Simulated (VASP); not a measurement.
A run of VASP 6.6.1 is set up as follows.

INCAR

```
PREC = Accurate
ENCUT = 650
EDIFF = 1E-6
ISMEAR = 0
SIGMA = 0.1
LREAL = False
LASPH = True
NELM = 120
ALGO = Normal
ISIF = 2
LWAVE = False
LCHARG = False
GGA = PS
NBANDS = 10
GGA_COMPAT = False
```

File KPOINTS:

```
Automatic mesh
0
Gamma
  6 8 6
```

The input POSCAR:

```
Li
1.0
    5.0736090000      0.0000000000      0.0000000000
    0.0000000000      2.9773690000      0.0000000000
   -1.6292930000      0.0000000000      4.8390790000
Li
2
Direct
    0.0000000000      0.0000000000      0.0000000000
    0.5000000000      0.5000000000      0.0000000000
```

Potentials or basis: VASP PAW PBE potentials, release 64 (Li_sv).

Launch:

```sh
$ cat potpaw_PBE.64/Li_sv/POTCAR > POTCAR
$ mpirun -np 1 vasp_std > vasp.out
```

Question: Estimate the pressure.

Answer: 0.1 GPa.

Question: Estimate the band gap on the k mesh.

Answer: Zero (bands 3 and 4 overlap by 2.44 eV).

Stress tensor (GPa, compression positive):
```
 1.27  0.00  0.01
 0.00  1.27  0.00
 0.01  0.00 -2.14
```

Caveat: the PAW data sets were made with another functional, which shifts forces and pressure a little.

The PBEsol single point behind this (2 atoms in its input) took 2.1 min on one MPI rank of Intel Xeon 8481C. The host was shared with other jobs, which can slow a run.
